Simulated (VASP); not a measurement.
**Mg6BS8 (a cell with a defect): single point with PBEsol**

Mg6BS8 (a cell with a defect):

```xyz
15
Lattice="0.0000 5.1820 5.1820 5.1820 0.0000 5.1820 5.1820 5.1820 0.0000" Properties=species:S:1:pos:R:3 pbc="T T T"
S     2.5840    5.1893    5.2108
S     7.7634    5.1443    5.1292
S     5.2041    2.5871    5.1538
S     5.1539    7.7824    5.1713
S     5.1651    5.2129    2.5909
S     5.2005    5.1911    7.7581
S     2.5805    2.5932    2.5991
S     7.7225    7.7695    7.7698
Mg    5.1797    5.1697   10.3410
Mg    7.7414    7.7512    5.1863
Mg    7.7805   10.3417    7.7793
Mg    7.7485    5.2036    7.7473
Mg   10.3621    7.7872    7.7857
Mg    5.1619    7.7610    7.7433
B     5.1681    5.2168    5.1492
```

| Property | Result |
| --- | --- |
| Program | VASP 6.6.1 |
| Task | single point |
| Functional | PBEsol |
| Potentials or basis | VASP PAW PBE potentials, release 64 (S, Mg, B) |
| Cutoff | 520 eV |
| k mesh | 1 × 1 × 1, shifted |
| Occupations | fermi-dirac, width 0.05 eV |
| Spin | collinear spin |
| Starting moments | [0.333, 0.333, 0.333, 0.333, 0.333, 0.333, 0.333, 0.333, 0.0, 0.0, 0.0, 0.0, 0.0, 0.0, 0.333] μB |
| Dipole correction | no |
| Charge | -2 |
| Further INCAR settings | ALGO = Normal; EDIFF = 1e-06; NBANDS = 48; ISYM = 0; NELECT = 65.0 |

```
Largest force                                         : 0.777 eV/Å
Net moment                                            : 0.40 μB per cell
Site moments                                          : S +0.04, +0.03, +0.02, +0.01 (each value once); Mg +0.01, +0.00 (each value once); B +0.05 μB
Valence electrons inside the program's atomic spheres : S 3.78, 3.79, 3.77, 3.82, 3.83, 3.84 (each value once); Mg 0.35, 0.34, 0.32 (each value once); B 1.35
```

Forces in eV/Å, atoms in the order of the input:
```
S    0.510 -0.582 -0.066
S   -0.410  0.639  0.147
S   -0.665  0.327  0.100
S    0.549 -0.539 -0.021
S   -0.088 -0.022  0.376
S   -0.062 -0.098 -0.238
S    0.016  0.063  0.494
S    0.148 -0.069 -0.558
Mg  -0.009  0.129  0.057
Mg   0.090  0.045 -0.053
Mg  -0.077  0.086 -0.085
Mg   0.113 -0.094  0.051
Mg  -0.026 -0.043 -0.133
Mg  -0.048  0.108  0.089
B   -0.042  0.049 -0.160
```

Levels at points of the mesh, in eV from the Fermi level:
Spin up:
| k point | band 31 | band 32 | band 33 | band 34 | band 35 | band 36 |
| --- | --- | --- | --- | --- | --- | --- |
| (0.25, 0.25, 0.25) | -0.20 | -0.13 | -0.05 | 2.61 | 2.77 | 3.40 |
Spin down:
```tsv
k point	band 29	band 30	band 31	band 32	band 33	band 34	band 35	band 36
(0.25, 0.25, 0.25)	-0.33	-0.25	-0.16	-0.08	0.02	2.70	2.78	3.41
```

Run time: 4.5 min on 1 thread of AMD EPYC (Zen 4), on a shared host, peak memory 0.55 GiB.

Caveat: the k points lie up to 0.53 Å⁻¹ apart; the cell carries a net charge on a neutralising background, which shifts energy and pressure; the cell is charged against a uniform background, so pressure and absolute levels hang on convention; the PAW data sets were made with another functional, which shifts forces and pressure a little.
